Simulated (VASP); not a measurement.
Input of a VASP 6.6.1 run:

Contents of INCAR:

```
PREC = Accurate ; ENCUT = 500
EDIFF = 1E-6 ; ISMEAR = 0
SIGMA = 0.15 ; LREAL = False
LASPH = True ; NELM = 120
ALGO = Normal ; ISIF = 2
LWAVE = False ; LCHARG = False
GGA = PE ; NBANDS = 45
GGA_COMPAT = False
```

The input KPOINTS:

```
regular mesh
0
Gamma
  2 2 2
```

File POSCAR:

```
Nb2WSe5
1.0
    5.2165596285      0.0000000000      0.0000000000
    0.0000000000      5.2165596285      0.0000000000
    0.0000000000      0.0000000000      7.8442689813
Nb W Se
2 1 5
Direct
    0.0000000000      0.5000000000      0.0000000000
    0.5000000000      0.0000000000      0.0000000000
    0.0000000000      0.0000000000      0.0000000000
    0.0000000000      0.5000000000      0.5000000000
    0.5000000000      0.0000000000      0.5000000000
    0.5000000000      0.5000000000      0.5000000000
    0.0000000000      0.0000000000      0.6907116880
    0.0000000000      0.0000000000      0.3092883120
```

Potentials or basis: VASP PAW PBE potentials, release 64 (Nb_sv, W_sv, Se).

Run with:

```sh
$ cat potpaw_PBE.64/Nb_sv/POTCAR potpaw_PBE.64/W_sv/POTCAR potpaw_PBE.64/Se/POTCAR > POTCAR
$ mpirun -np 1 vasp_std > vasp.out
```

**Question.** Estimate the band gap on the k mesh.

**Answer.** Zero (bands 35 and 36 overlap by 0.68 eV).

**Question.** What does it give for the largest force?

**Answer.** 0.004 eV/Å.

Stress tensor (GPa, compression positive):
```
-0.29  0.00  0.00
 0.00 -0.29  0.00
 0.00  0.00  0.23
```

Caveat: the k points lie up to 0.60 Å⁻¹ apart, too coarse for converged energies and pressures of a metal; spin-orbit coupling is left out, which moves the levels of the heavy elements.

Time and hardware: the PBE single point behind this (8 atoms in its input) needed 90 s (wall time) on one MPI rank of Intel Xeon 8481C. The host was shared with other jobs.
